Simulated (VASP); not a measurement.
# TePt (P6_3/mmc) in VASP: single point with PBEsol

Aim: the single point of TePt with PBEsol.

All numbers are computed with VASP 6.6.1; they aren't measurements. Logs are shortened: lines on timing, memory, paths and dates and some standing lists are left out, and cuts for length are marked.

### Step 1. The cell of the first run

It takes space group P6_3/mmc (No. 194, hexagonal). The conventional cell has a = 4.111 Å, b = 4.111 Å, c = 5.446 Å, α = 90.00°, β = 90.00°, γ = 120.00°. Te (site symmetry -6m2) has 6 Pt at 2.74 Å and 6 Te at 3.61 Å within 3.7 Å. Pt (site symmetry -3m) has 2 Pt at 2.72 Å and 6 Te at 2.74 Å within 3.6 Å.

### Step 2. Single point, PBEsol

Input file INCAR:

```
PREC = Accurate
ENCUT = 500
EDIFF = 1E-6
ISMEAR = 1
SIGMA = 0.05
LREAL = False
LASPH = True
NELM = 120
ALGO = Normal
ISIF = 2
LWAVE = False
LCHARG = False
GGA = PS
NBANDS = 24
GGA_COMPAT = False
```

Input file KPOINTS:

```
regular mesh
0
Gamma
  7 7 4
```

Input file POSCAR:

```
TePt
1.0
    4.1110000000      0.0000000000      0.0000000000
   -2.0555000000      3.5602304350      0.0000000000
    0.0000000000      0.0000000000      5.4460000000
Te Pt
2 2
Direct
    0.3333333333      0.6666666667      0.2500000000
    0.6666666667      0.3333333333      0.7500000000
    0.0000000000      0.0000000000      0.0000000000
    0.0000000000      0.0000000000      0.5000000000
```

Potentials or basis: VASP PAW PBE potentials, release 64 (Te, Pt).

Run with:

```sh
> cat potpaw_PBE.64/Te/POTCAR potpaw_PBE.64/Pt/POTCAR > POTCAR
> mpirun -np 1 vasp_std > vasp.out
```

OUTCAR:

```text
PREC = Accurate
   ENCUT = 500
   EDIFF = 1E-6
   ISMEAR = 1
   LREAL = False
   LASPH = True
   NELM = 120
   ISIF = 2
   GGA = PS

 ion  position               nearest neighbor table
   1  0.333  0.667  0.250-   3 2.74   4 2.74   3 2.74   4 2.74   3 2.74   4 2.74   2 3.61   2 3.61
                             2 3.61   2 3.61   2 3.61   2 3.61
   2  0.667  0.333  0.750-   3 2.74   4 2.74   3 2.74   4 2.74   3 2.74   4 2.74   1 3.61   1 3.61
                             1 3.61   1 3.61   1 3.61   1 3.61
   3  0.000  0.000  0.000-   4 2.72   4 2.72   1 2.74   2 2.74   2 2.74   1 2.74   2 2.74   1 2.74

   4  0.000  0.000  0.500-   3 2.72   3 2.72   1 2.74   2 2.74   2 2.74   1 2.74   2 2.74   1 2.74

  LATTYP: Found a hexagonal cell.
 ALAT       =     4.1110000000
 C/A-ratio  =     1.3247385064

  Lattice vectors:

 A1 = (   4.1110000000,   0.0000000000,   0.0000000000)
 A2 = (  -2.0555000000,   3.5602304350,   0.0000000000)
 A3 = (   0.0000000000,   0.0000000000,   5.4460000000)

Analysis of symmetry for initial positions (statically):
=====================================================================
 Subroutine PRICEL returns:
 Original cell was already a primitive cell.

 Routine SETGRP: Setting up the symmetry group for a
 hexagonal supercell.

 Subroutine GETGRP returns: Found 24 space group operations
 (whereof 12 operations were pure point group operations)
 out of a pool of 24 trial point group operations.

The static configuration has the point symmetry D_3d.
 The point group associated with its full space group is D_6h.

Analysis of symmetry for dynamics (positions and initial velocities):
=====================================================================
 Subroutine PRICEL returns:
 Original cell was already a primitive cell.

 Routine SETGRP: Setting up the symmetry group for a
 hexagonal supercell.

 Subroutine GETGRP returns: Found 24 space group operations
 (whereof 12 operations were pure point group operations)
 out of a pool of 24 trial point group operations.

The dynamic configuration has the point symmetry D_3d.
 The point group associated with its full space group is D_6h.

 Subroutine INISYM returns: Found 24 space group operations
 (whereof 12 operations are pure point group operations),
 and found     1 'primitive' translations

----------------------------------------------------------------------------------------

                                     Primitive cell

  volume of cell :      79.7082

  direct lattice vectors                    reciprocal lattice vectors
     4.111000000  0.000000000  0.000000000     0.243249818  0.140440348  0.000000000
    -2.055500000  3.560230435  0.000000000     0.000000000  0.280880695  0.000000000
     0.000000000  0.000000000  5.446000000     0.000000000  0.000000000  0.183621006

  length of vectors
     4.111000000  4.111000000  5.446000000     0.280880695  0.280880695  0.183621006

  position of ions in fractional coordinates (direct lattice)
     0.333333333  0.666666667  0.250000000
     0.666666667  0.333333333  0.750000000
     0.000000000  0.000000000  0.000000000
     0.000000000  0.000000000  0.500000000

  ion indices of the primitive-cell ions
   primitive index   ion index
                 1           1
                 2           2
                 3           3
                 4           4

----------------------------------------------------------------------------------------

 KPOINTS: regular mesh

Automatic generation of k-mesh.
 Grid dimensions read from file:
 generate k-points for:    7    7    4

 Generating k-lattice:

  Cartesian coordinates                     Fractional coordinates (reciprocal lattice)
     0.034749974  0.020062907  0.000000000     0.142857143 -0.000000000  0.000000000
     0.000000000  0.040125814  0.000000000     0.000000000  0.142857143  0.000000000
     0.000000000  0.000000000  0.045905252     0.000000000  0.000000000  0.250000000

  Length of vectors
     0.040125814  0.040125814  0.045905252

  Shift w.r.t. Gamma in fractional coordinates (k-lattice)
     0.000000000  0.000000000  0.000000000

 Subroutine IBZKPT returns following result:
 ===========================================

 Found     24 irreducible k-points:

 Following reciprocal coordinates:
            Coordinates               Weight
  0.000000  0.000000  0.000000      1.000000
  0.142857 -0.000000  0.000000      6.000000
  0.285714  0.000000  0.000000      6.000000
  0.428571  0.000000  0.000000      6.000000
  0.142857  0.142857  0.000000      6.000000
  0.285714  0.142857  0.000000     12.000000
[... 16 lines left out ...]
  0.428571  0.142857  0.500000      6.000000
  0.285714  0.285714  0.500000      6.000000
   k-points           NKPTS =     24   k-points in BZ     NKDIM =     24   number of bands    NBANDS=     24
   number of dos      NEDOS =    301   number of ions     NIONS =      4
   total plane-waves  NPLWV =  36000
   dimension x,y,z NGX =    30 NGY =   30 NGZ =   40
   dimension x,y,z NGXF=    60 NGYF=   60 NGZF=   80
   ions per type =               2   2
   NGX,Y,Z   is equivalent  to a cutoff of  12.13, 12.13, 12.21 a.u.
   NGXF,Y,Z  is equivalent  to a cutoff of  24.26, 24.26, 24.42 a.u.
 SYSTEM =  unknown system
   PREC   = accura    normal or accurate (medium, high low for compatibility)
   ISTART =      0    job   : 0-new  1-cont  2-samecut
   ICHARG =      2    charge: 1-file 2-atom 10-const
   ISPIN  =      1    spin polarized calculation?
   LNONCOLLINEAR =      F non collinear calculations
   LSORBIT =      F    spin-orbit coupling
   LASPH  =      T    aspherical Exc in radial PAW
   ENCUT  =  500.0 eV  36.75 Ry    6.06 a.u.   7.50  7.50  9.93*2*pi/ulx,y,z
   NELM   =    120;   NELMIN=  2; NELMDL= -5     # of ELM steps
   EDIFF  = 0.1E-05   stopping-criterion for ELM
   LREAL  =      F    real-space projection
   EDIFFG = 0.1E-04   stopping-criterion for IOM
   NSW    =      0    number of steps for IOM
   IBRION =     -1    ionic relax: 0-MD 1-quasi-New 2-CG
   NFREE  =      0    steps in history (QN), initial steepest desc. (CG)
   ISIF   =      2    stress and relaxation
   ISYM   =      2    0-nonsym 1-usesym 2-fastsym
   POTIM  = 0.5000    time-step for ionic-motion
   TEBEG  =    0.0;   TEEND  =   0.0 temperature during run
   PSTRESS=    0.0 pullay stress
   NELECT =      32.0000    total number of electrons
   NUPDOWN=      -1.0000    fix difference up-down
   EMIN   =  10.00;   EMAX   =-10.00  energy-range for DOS
   EFERMI =   0.00;   METHOD = LEGACY
   ISMEAR =     1;   SIGMA  =   0.05  broadening in eV -4-tet -1-fermi 0-gaus
   EFERMI_NEDOS =   21; number of points for ismear=-14 and -15
   IALGO  =     38    algorithm
   IMIX   =      4    mixing-type and parameters
     AMIX     =   0.40;   BMIX     =  1.00
     AMIX_MAG =   1.60;   BMIX_MAG =  1.00
  volume/ion in A,a.u.               =      19.93       134.47
  Fermi-wavevector in a.u.,A,eV,Ry     =   1.207694  2.282212 19.844451  1.458526
  Thomas-Fermi vector in A             =   2.343325
   LORBIT       =      0    0 simple, 1 ext, 2 COOP (PROOUT), +10 PAW based schemes
   GGA     = PS    functional components
   LHFCALC =     F    Hartree Fock is set to
   AEXX    =    0.0000 exact exchange contribution
   IVDW    =     0    specifies the selected vdW correction
   LEPSILON=     F    determine dielectric tensor
   LRPA    =     F    only Hartree local field effects (RPA)
 non-spin polarized calculation
 Methfessel and Paxton  Order N= 1 SIGMA  =   0.05
  energy-cutoff  :      500.00
  volume of cell :       79.71
 maximum number of plane-waves:      2048
 NGX is ok and might be reduce to    30

 number of electron      32.0000001 magnetization

 Free energy of the ion-electron system (eV)
  ---------------------------------------------------
  ext. energy  EPLUGINS =         0.00000000
  ---------------------------------------------------
  free energy    TOTEN  =       -21.64968019 eV

  energy without entropy =      -21.64841539  energy(sigma->0) =      -21.64925859

 E-fermi :  10.6236     XC(G=0): -11.7346

 val. band max:       10.5598545433   @ k =   0.1429   0.1429   0.2500
 cond. band min:      10.6315577056   @ k =   0.4286   0.1429   0.2500
 fundamental gap:      0.0717031623
 Fermi energy:        10.6235875350

 k-point     1 :       0.0000    0.0000    0.0000
  band No.  band energies     occupation
      1      -4.0435      2.00000
      2      -0.8868      2.00000
      3       2.7834      2.00000
      4       3.9581      2.00000
      5       3.9581      2.00000
      6       4.5640      2.00000
[... 16 lines left out ...]
     23      18.2837      0.00000
     24      18.2837      0.00000

 k-point     2 :       0.1429   -0.0000    0.0000
  band No.  band energies     occupation
      1      -3.8191      2.00000
      2      -1.0338      2.00000
      3       3.0762      2.00000
      4       4.0318      2.00000
      5       4.2595      2.00000
      6       4.4343      2.00000
[... 16 lines left out ...]
     23      16.2495      0.00000
     24      17.3206      0.00000

 k-point     3 :       0.2857    0.0000    0.0000
  band No.  band energies     occupation
      1      -3.1966      2.00000
      2      -1.3580      2.00000
      3       3.5820      2.00000
      4       3.8896      2.00000
      5       4.1558      2.00000
      6       4.8779      2.00000
[... 16 lines left out ...]
     23      16.7453      0.00000
     24      18.1481      0.00000

 k-point     4 :       0.4286    0.0000    0.0000
  band No.  band energies     occupation
      1      -2.3826      2.00000
      2      -1.7542      2.00000
      3       2.4270      2.00000
      4       4.1831      2.00000
      5       4.7486      2.00000
      6       4.8710      2.00000
[... 16 lines left out ...]
     23      18.6034      0.00000
     24      19.7201      0.00000

 k-point     5 :       0.1429    0.1429    0.0000
  band No.  band energies     occupation
      1      -3.3942      2.00000
      2      -1.2598      2.00000
      3       3.6364      2.00000
      4       3.9591      2.00000
      5       4.1285      2.00000
      6       4.7172      2.00000
[... 16 lines left out ...]
     23      16.9898      0.00000
     24      17.1011      0.00000

 k-point     6 :       0.2857    0.1429    0.0000
  band No.  band energies     occupation
      1      -2.6670      2.00000
      2      -1.5654      2.00000
      3       2.8870      2.00000
      4       4.0865      2.00000
      5       4.5833      2.00000
      6       4.5930      2.00000
[... 16 lines left out ...]
     23      17.2307      0.00000
     24      19.2187      0.00000
[... 379 lines left out ...]
 k-point    21 :       0.1429    0.1429    0.5000
  band No.  band energies     occupation
      1      -2.4726      2.00000
      2      -2.4726      2.00000
      3       3.7883      2.00000
      4       3.7883      2.00000
      5       4.9660      2.00000
      6       4.9660      2.00000
[... 16 lines left out ...]
     23      17.6231      0.00000
     24      17.6231      0.00000

 k-point    22 :       0.2857    0.1429    0.5000
  band No.  band energies     occupation
      1      -2.0861      2.00000
      2      -2.0861      2.00000
      3       3.3340      2.00000
      4       3.3340      2.00000
      5       4.8296      2.00000
      6       4.8296      2.00000
[... 16 lines left out ...]
     23      18.1956      0.00000
     24      18.1956      0.00000

 k-point    23 :       0.4286    0.1429    0.5000
  band No.  band energies     occupation
      1      -1.8932      2.00000
      2      -1.8932      2.00000
      3       3.1845      2.00000
      4       3.1845      2.00000
      5       4.7540      2.00000
      6       4.7540      2.00000
[... 16 lines left out ...]
     23      18.4514      0.00000
     24      18.4514      0.00000

 k-point    24 :       0.2857    0.2857    0.5000
  band No.  band energies     occupation
      1      -1.8575      2.00000
      2      -1.8575      2.00000
      3       3.5290      2.00000
      4       3.5290      2.00000
      5       4.3060      2.00000
      6       4.3060      2.00000
[... 16 lines left out ...]
     23      18.6950      0.00000
     24      18.6950      0.00000

------------------------ aborting loop because EDIFF is reached ----------------------------------------

  FORCE on cell =-STRESS in cart. coord.  units (eV):
  Direction    XX          YY          ZZ          XY          YZ          ZX
  --------------------------------------------------------------------------------------
  -------------------------------------------------------------------------------------
  Total        5.8553718      5.8553718      5.3160401      0.0000000      0.0000000      0.0000000
  in kB      117.6960355    117.6960355    106.8551876      0.0000000      0.0000000      0.0000000
  external PRESSURE =     114.0824195 kB  Pullay stress =       0.0000000 kB

 VOLUME and BASIS-vectors are now :
 -----------------------------------------------------------------------------
  energy-cutoff  :      500.00
  volume of cell :       79.71
      direct lattice vectors                 reciprocal lattice vectors
     4.111000000  0.000000000  0.000000000     0.243249818  0.140440348  0.000000000
    -2.055500000  3.560230435  0.000000000     0.000000000  0.280880695  0.000000000
     0.000000000  0.000000000  5.446000000     0.000000000  0.000000000  0.183621006

 POSITION                                       TOTAL-FORCE (eV/Angst)
 -----------------------------------------------------------------------------------
     -0.00000      2.37349      1.36150        -0.000000      0.000000      0.000000
      2.05550      1.18674      4.08450         0.000000     -0.000000      0.000000
      0.00000      0.00000      0.00000        -0.000000      0.000000      0.000000
      0.00000      0.00000      2.72300        -0.000000      0.000000      0.000000
 -----------------------------------------------------------------------------------
    total drift:                               -0.000000      0.000000      0.000000

  FREE ENERGIE OF THE ION-ELECTRON SYSTEM (eV)
  ---------------------------------------------------
  free  energy   TOTEN  =       -21.6496801918 eV

  energy  without entropy=      -21.6484153886  energy(sigma->0) =      -21.64925859
```

It took 36 s on 1 thread of Intel Xeon 8481C, shared host; peak memory 0.2 GiB.

What came out:

```
Free energy            : -21.6497 eV
Pressure               : 11.4 GPa
Band gap on the k mesh : zero (bands 16 and 17 overlap by 1.40 eV)
```

Stress tensor (GPa, compression positive):
```
11.77  0.00  0.00
 0.00 11.77  0.00
 0.00  0.00 10.69
```

Caveat: the cell stands under pressure; the PAW data sets were made with another functional, which shifts forces and pressure a little; spin-orbit coupling is left out, which moves the levels of the heavy elements.

The gap in the log of VASP goes by the Fermi energy; the results here count the filled bands.